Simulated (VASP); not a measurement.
# ZrS2 in VASP: a series of runs

The runs below take ZrS2 through single point, with PBE+D3(BJ).

Program: VASP 6.6.1. These are calculated values, not measurements. Logs are shortened: lines on timing, memory, paths and dates and some standing lists are left out, and cuts for length are marked.

### Step 1. The cell of the first run

The cell holds a slab with vacuum, 6 atoms: a = 3.649 Å, b = 3.649 Å, c = 23.334 Å, α = 90.00°, β = 90.00°, γ = 120.00°.

### Step 2. Single point, PBE+D3(BJ) (layers slid over each other)

Input file INCAR:

```
PREC     = Accurate       # precision mode
ENCUT    = 400            # plane-wave cutoff, eV
EDIFF    = 1E-6           # SCF threshold, eV
ISMEAR   = 0              # smearing method
SIGMA    = 0.05           # smearing width, eV
LREAL    = F              # projectors in reciprocal space
LASPH    = T              # aspherical terms in the spheres
NELM     = 120            # most SCF steps
ALGO     = Normal         # electronic algorithm
ISIF     = 2              # what is computed and relaxed
LWAVE    = F              # write WAVECAR
LCHARG   = T              # write CHGCAR
LDIPOL   = T            
IDIPOL   = 3            
DIPOL    = 0.5 0.5 0.387
GGA      = PE             # functional
IVDW     = 12             # dispersion correction
LELF     = T              # ELF
LVHAR    = T            
LVACPOTAV= T            
NBANDS   = 33             # bands
GGA_COMPAT= F            
NELMDL   = -8
```

Input file KPOINTS:

```
regular mesh
0
Gamma
  9 9 1
```

Input file POSCAR:

```
ZrS2
1.0
    3.6488385572      0.0000000000      0.0000000000
   -1.8244192786      3.1599868848      0.0000000000
    0.0000000000      0.0000000000     23.3343004398
S Zr
4 2
Direct
    0.6666666667      0.3333333333      0.1928491498
    0.3333333333      0.6666666667      0.3178646919
    1.0000000000      0.0000000000      0.4554304187
    0.6666666667      0.3333333333      0.5804459609
    0.0000000000      0.0000000000      0.2553569208
    0.3333333333     -0.3333333333      0.5179381898
```

Potentials or basis: VASP PAW PBE potentials, release 64 (S, Zr_sv).

The run is started by

```
$ cat potpaw_PBE.64/S/POTCAR potpaw_PBE.64/Zr_sv/POTCAR > POTCAR
$ mpirun -np 1 vasp_std > vasp.out
```

OUTCAR:

```text
PREC = Accurate
   ENCUT = 400
   EDIFF = 1E-6
   ISMEAR = 0
   LREAL = F
   LASPH = T
   NELM = 120
   ISIF = 2
   GGA = PE
   IVDW = 12
   NELMDL = -8
 IVDW          = 12

 ion  position               nearest neighbor table
   1  0.667  0.333  0.193-   5 2.56   5 2.56   5 2.56
   2  0.333  0.667  0.318-   5 2.56   5 2.56   5 2.56
   3  0.000  0.000  0.455-   6 2.56   6 2.56   6 2.56
   4  0.667  0.333  0.580-   6 2.56   6 2.56   6 2.56
   5  0.000  0.000  0.255-   1 2.56   1 2.56   1 2.56   2 2.56   2 2.56   2 2.56
   6  0.333  0.667  0.518-   4 2.56   4 2.56   3 2.56   3 2.56   3 2.56   4 2.56

  LATTYP: Found a hexagonal cell.
 ALAT       =     3.6488385572
 C/A-ratio  =     6.3949939341

  Lattice vectors:

 A1 = (   3.6488385572,   0.0000000000,   0.0000000000)
 A2 = (  -1.8244192786,   3.1599868848,   0.0000000000)
 A3 = (   0.0000000000,   0.0000000000,  23.3343004398)

Analysis of symmetry for initial positions (statically):
=====================================================================
 Subroutine PRICEL returns:
 Original cell was already a primitive cell.

 Routine SETGRP: Setting up the symmetry group for a
 hexagonal supercell.

 Subroutine GETGRP returns: Found 12 space group operations
 (whereof  6 operations were pure point group operations)
 out of a pool of 24 trial point group operations.

The static configuration has the point symmetry C_3v.
 The point group associated with its full space group is D_3d.

Analysis of symmetry for dynamics (positions and initial velocities):
=====================================================================
 Subroutine PRICEL returns:
 Original cell was already a primitive cell.

 Routine SETGRP: Setting up the symmetry group for a
 hexagonal supercell.

 Subroutine GETGRP returns: Found 12 space group operations
 (whereof  6 operations were pure point group operations)
 out of a pool of 24 trial point group operations.

The dynamic configuration has the point symmetry C_3v.
 The point group associated with its full space group is D_3d.

 Subroutine INISYM returns: Found 12 space group operations
 (whereof  6 operations are pure point group operations),
 and found     1 'primitive' translations

----------------------------------------------------------------------------------------

                                     Primitive cell

  volume of cell :     269.0511

  direct lattice vectors                    reciprocal lattice vectors
     3.648838557  0.000000000  0.000000000     0.274059810  0.158228505  0.000000000
    -1.824419279  3.159986885  0.000000000     0.000000000  0.316457010  0.000000000
     0.000000000  0.000000000 23.334300440     0.000000000  0.000000000  0.042855367

  length of vectors
     3.648838557  3.648838557 23.334300440     0.316457010  0.316457010  0.042855367

  position of ions in fractional coordinates (direct lattice)
     0.666666667  0.333333333  0.192849150
     0.333333333  0.666666667  0.317864692
     0.000000000  0.000000000  0.455430419
     0.666666667  0.333333333  0.580445961
     0.000000000  0.000000000  0.255356921
     0.333333333  0.666666667  0.517938190

  ion indices of the primitive-cell ions
   primitive index   ion index
                 1           1
                 2           2
                 3           3
                 4           4
                 5           5
                 6           6

----------------------------------------------------------------------------------------

 KPOINTS: regular mesh

Automatic generation of k-mesh.
 Grid dimensions read from file:
 generate k-points for:    9    9    1

 Generating k-lattice:

  Cartesian coordinates                     Fractional coordinates (reciprocal lattice)
     0.030451090  0.017580945  0.000000000     0.111111111  0.000000000  0.000000000
     0.000000000  0.035161890  0.000000000     0.000000000  0.111111111  0.000000000
     0.000000000  0.000000000  0.042855367     0.000000000  0.000000000  1.000000000

  Length of vectors
     0.035161890  0.035161890  0.042855367

  Shift w.r.t. Gamma in fractional coordinates (k-lattice)
     0.000000000  0.000000000  0.000000000

 Subroutine IBZKPT returns following result:
 ===========================================

 Found     12 irreducible k-points:

 Following reciprocal coordinates:
            Coordinates               Weight
  0.000000  0.000000  0.000000      1.000000
  0.111111 -0.000000  0.000000      6.000000
  0.222222 -0.000000  0.000000      6.000000
  0.333333  0.000000  0.000000      6.000000
  0.444444 -0.000000  0.000000      6.000000
  0.111111  0.111111  0.000000      6.000000
  0.222222  0.111111  0.000000     12.000000
  0.333333  0.111111  0.000000     12.000000
  0.444444  0.111111  0.000000      6.000000
  0.222222  0.222222  0.000000      6.000000
  0.333333  0.222222  0.000000     12.000000
  0.333333  0.333333  0.000000      2.000000
   k-points           NKPTS =     12   k-points in BZ     NKDIM =     12   number of bands    NBANDS=     33
   number of dos      NEDOS =    301   number of ions     NIONS =      6
   total plane-waves  NPLWV =  92160
   dimension x,y,z NGX =    24 NGY =   24 NGZ =  160
   dimension x,y,z NGXF=    48 NGYF=   48 NGZF=  320
   ions per type =               4   2
   NGX,Y,Z   is equivalent  to a cutoff of  10.93, 10.93, 11.40 a.u.
   NGXF,Y,Z  is equivalent  to a cutoff of  21.87, 21.87, 22.80 a.u.
 SYSTEM =  unknown system
   PREC   = accura    normal or accurate (medium, high low for compatibility)
   ISTART =      0    job   : 0-new  1-cont  2-samecut
   ICHARG =      2    charge: 1-file 2-atom 10-const
   ISPIN  =      1    spin polarized calculation?
   LNONCOLLINEAR =      F non collinear calculations
   LSORBIT =      F    spin-orbit coupling
   LASPH  =      T    aspherical Exc in radial PAW
   ENCUT  =  400.0 eV  29.40 Ry    5.42 a.u.   5.95  5.95 38.05*2*pi/ulx,y,z
   NELM   =    120;   NELMIN=  2; NELMDL= -8     # of ELM steps
   EDIFF  = 0.1E-05   stopping-criterion for ELM
   LREAL  =      F    real-space projection
[... 7 lines left out ...]
   TEBEG  =    0.0;   TEEND  =   0.0 temperature during run
   PSTRESS=    0.0 pullay stress
   NELECT =      48.0000    total number of electrons
   NUPDOWN=      -1.0000    fix difference up-down
   EMIN   =  10.00;   EMAX   =-10.00  energy-range for DOS
   EFERMI =   0.00;   METHOD = LEGACY
   ISMEAR =     0;   SIGMA  =   0.05  broadening in eV -4-tet -1-fermi 0-gaus
   EFERMI_NEDOS =   21; number of points for ismear=-14 and -15
   IALGO  =     38    algorithm
   IMIX   =      4    mixing-type and parameters
     AMIX     =   0.40;   BMIX     =  1.00
     AMIX_MAG =   1.60;   BMIX_MAG =  1.00
  volume/ion in A,a.u.               =      44.84       302.61
  Fermi-wavevector in a.u.,A,eV,Ry     =   0.921603  1.741576 11.556126  0.849351
  Thomas-Fermi vector in A             =   2.047037
   LORBIT       =      0    0 simple, 1 ext, 2 COOP (PROOUT), +10 PAW based schemes
   GGA     = PE    functional components
   LHFCALC =     F    Hartree Fock is set to
   AEXX    =    0.0000 exact exchange contribution
   IVDW    =    12    specifies the selected vdW correction
   LEPSILON=     F    determine dielectric tensor
   LRPA    =     F    only Hartree local field effects (RPA)
 non-spin polarized calculation
 Gauss-broadening in eV      SIGMA  =   0.05
  energy-cutoff  :      400.00
  volume of cell :      269.05
 maximum number of plane-waves:      4938
 NGX is ok and might be reduce to    24

 dipolmoment           0.000000      0.000000      0.000089 electrons x Angstroem

 number of electron      48.0000012 magnetization

 dipolmoment           0.000000      0.000000     -0.000004 electrons x Angstroem

 Free energy of the ion-electron system (eV)
  ---------------------------------------------------
  ext. energy  EPLUGINS =         0.00000000
  ---------------------------------------------------
  free energy    TOTEN  =       -42.83457562 eV

  energy without entropy =      -42.83457562  energy(sigma->0) =      -42.83457562

 E-fermi :  -0.6409     XC(G=0):  -5.2780

 val. band max:       -0.8511997957   @ k =   0.0000   0.0000   0.0000
 cond. band min:       0.1546831795   @ k =   0.4444  -0.0000   0.0000
 fundamental gap:      1.0058829752
 Fermi energy:        -0.6408926697

 k-point     1 :       0.0000    0.0000    0.0000
  band No.  band energies     occupation
      1     -49.7237      2.00000
      2     -49.7237      2.00000
      3     -27.7922      2.00000
      4     -27.7920      2.00000
      5     -27.6318      2.00000
      6     -27.6318      2.00000
[... 25 lines left out ...]
     32       4.3484      0.00000
     33       4.3764      0.00000

 k-point     2 :       0.1111   -0.0000    0.0000
  band No.  band energies     occupation
      1     -49.7214      2.00000
      2     -49.7214      2.00000
      3     -27.7851      2.00000
      4     -27.7849      2.00000
      5     -27.6647      2.00000
      6     -27.6647      2.00000
[... 25 lines left out ...]
     32       3.9134      0.00000
     33       4.2470      0.00000

 k-point     3 :       0.2222   -0.0000    0.0000
  band No.  band energies     occupation
      1     -49.7154      2.00000
      2     -49.7154      2.00000
      3     -27.7680      2.00000
      4     -27.7679      2.00000
      5     -27.7459      2.00000
      6     -27.7459      2.00000
[... 25 lines left out ...]
     32       3.8552      0.00000
     33       4.2151      0.00000

 k-point     4 :       0.3333    0.0000    0.0000
  band No.  band energies     occupation
      1     -49.7085      2.00000
      2     -49.7085      2.00000
      3     -27.8393      2.00000
      4     -27.8393      2.00000
      5     -27.7455      2.00000
      6     -27.7454      2.00000
[... 241 lines left out ...]
     32       3.9510      0.00000
     33       4.8935      0.00000

 k-point    11 :       0.3333    0.2222    0.0000
  band No.  band energies     occupation
      1     -49.7021      2.00000
      2     -49.7021      2.00000
      3     -27.8622      2.00000
      4     -27.8622      2.00000
      5     -27.7590      2.00000
      6     -27.7589      2.00000
[... 25 lines left out ...]
     32       4.2231      0.00000
     33       5.0347      0.00000

 k-point    12 :       0.3333    0.3333    0.0000
  band No.  band energies     occupation
      1     -49.7009      2.00000
      2     -49.7009      2.00000
      3     -27.8203      2.00000
      4     -27.8203      2.00000
      5     -27.8203      2.00000
      6     -27.8202      2.00000
[... 25 lines left out ...]
     32       4.4872      0.00000
     33       4.4873      0.00000

------------------------ aborting loop because EDIFF is reached ----------------------------------------

 Edisp (eV)   -1.72855

 E8    (eV) :    -0.7568

  FORCE on cell =-STRESS in cart. coord.  units (eV):
  Direction    XX          YY          ZZ          XY          YZ          ZX
  --------------------------------------------------------------------------------------
  -------------------------------------------------------------------------------------
  Total      -0.29166    -0.29166    -0.49110     0.00000     0.00000     0.00000
  in kB      -1.73683    -1.73683    -2.92443     0.00000     0.00000     0.00000
  external pressure =       -2.13 kB  Pullay stress =        0.00 kB

 VOLUME and BASIS-vectors are now :
 -----------------------------------------------------------------------------
  energy-cutoff  :      400.00
  volume of cell :      269.05
      direct lattice vectors                 reciprocal lattice vectors
     3.648838557  0.000000000  0.000000000     0.274059810  0.158228505  0.000000000
    -1.824419279  3.159986885  0.000000000     0.000000000  0.316457010  0.000000000
     0.000000000  0.000000000 23.334300440     0.000000000  0.000000000  0.042855367

 POSITION                                       TOTAL-FORCE (eV/Angst)
 -----------------------------------------------------------------------------------
      1.82442      1.05333      4.50000         0.000000      0.000000      0.001659
     -0.00000      2.10666      7.41715         0.000000     -0.000000      0.031853
      0.00000      0.00000     10.62715         0.000000      0.000000     -0.031853
      1.82442      1.05333     13.54430        -0.000000     -0.000000     -0.001659
      0.00000      0.00000      5.95858        -0.000000      0.000000      0.043888
     -0.00000      2.10666     12.08573         0.000000     -0.000000     -0.043888
 -----------------------------------------------------------------------------------
    total drift:                                0.000000     -0.000000     -0.000133

  FREE ENERGIE OF THE ION-ELECTRON SYSTEM (eV)
  ---------------------------------------------------
  free  energy   TOTEN  =       -44.5631210089 eV

  energy  without entropy=      -44.5631210089  energy(sigma->0) =      -44.56312101

 vacuum level on the upper side and lower side of the slab         5.525         5.525
```

Run time: 4 min. Hardware: 1 thread of Intel Xeon 8481C, shared host; peak memory 0.32 GiB.

Results:

| Quantity | Value |
| --- | --- |
| Free energy | -44.5631 eV |
| Largest force | 0.044 eV/Å |
| Band gap on the k mesh | 1.01 eV (least direct gap 1.66 eV) |
| Dispersion energy per atom | -0.288 eV |

Forces on the atoms (eV/Å):
```
S    0.000  0.000  0.002
S    0.000  0.000  0.032
S    0.000  0.000 -0.032
S    0.000  0.000 -0.002
Zr   0.000  0.000  0.044
Zr   0.000  0.000 -0.044
```

Caveat: the cell differs from its parent crystal (layers slid over each other).

### Step 3. Single point, PBE+D3(BJ) (layers slid over each other)

Input file INCAR:

```
PREC     = Accurate       # precision mode
ENCUT    = 400            # plane-wave cutoff, eV
EDIFF    = 1E-6           # SCF threshold, eV
ISMEAR   = 0              # smearing method
SIGMA    = 0.05           # smearing width, eV
LREAL    = False          # projectors in reciprocal space
LASPH    = True           # aspherical terms in the spheres
NELM     = 120            # most SCF steps
ALGO     = Normal         # electronic algorithm
ISIF     = 2              # what is computed and relaxed
LWAVE    = False          # write WAVECAR
LCHARG   = False          # write CHGCAR
LDIPOL   = True         
IDIPOL   = 3            
DIPOL    = 0.5 0.5 0.398
GGA      = PE             # functional
IVDW     = 12             # dispersion correction
NBANDS   = 33             # bands
GGA_COMPAT= False        
NELMDL   = -8
```

Input file KPOINTS:

```
Automatic mesh
0
Gamma
  9 9 1
```

Input file POSCAR:

```
ZrS2
1.0
    3.6488385572      0.0000000000      0.0000000000
   -1.8244192786      3.1599868848      0.0000000000
    0.0000000000      0.0000000000     23.3343004398
S Zr
4 2
Direct
    0.6666666667      0.3333333333      0.1928491498
    0.3333333333      0.6666666667      0.3178646919
    1.0000000000      0.0000000000      0.4781437630
    0.6666666667      0.3333333333      0.6031593052
    0.0000000000      0.0000000000      0.2553569208
    0.3333333333     -0.3333333333      0.5406515341
```

Potentials or basis: VASP PAW PBE potentials, release 64 (S, Zr_sv).

The run is started by

```
$ cat potpaw_PBE.64/S/POTCAR potpaw_PBE.64/Zr_sv/POTCAR > POTCAR
$ mpirun -np 1 vasp_std > vasp.out
```

Run time: 3.1 min. Hardware: 1 thread of Intel Xeon 8481C, shared host; peak memory 0.32 GiB.

The run converged. Its results:

| Quantity | Value |
| --- | --- |
| Free energy | -44.5078 eV |
| Largest force | 0.072 eV/Å |
| Band gap on the k mesh | 1.07 eV (least direct gap 1.68 eV) |
| Dispersion energy per atom | -0.275 eV |

Forces in eV/Å, atoms in the order of the input:
```
S    0.000  0.000 -0.002
S    0.000  0.000  0.072
S    0.000  0.000 -0.072
S    0.000  0.000  0.002
Zr   0.000  0.000  0.041
Zr   0.000  0.000 -0.041
```

Levels at points of the mesh, in eV from the valence-band top:
```csv
k point,band 20,band 21,band 22,band 23,band 24,band 25,band 26,band 27,band 28,band 29
"(0.00, 0.00, 0.00)",-0.66,-0.02,-0.02,0.00,0.00,1.68,1.68,1.68,1.68,2.51
```

Caveat: the cell differs from its parent crystal (layers slid over each other).
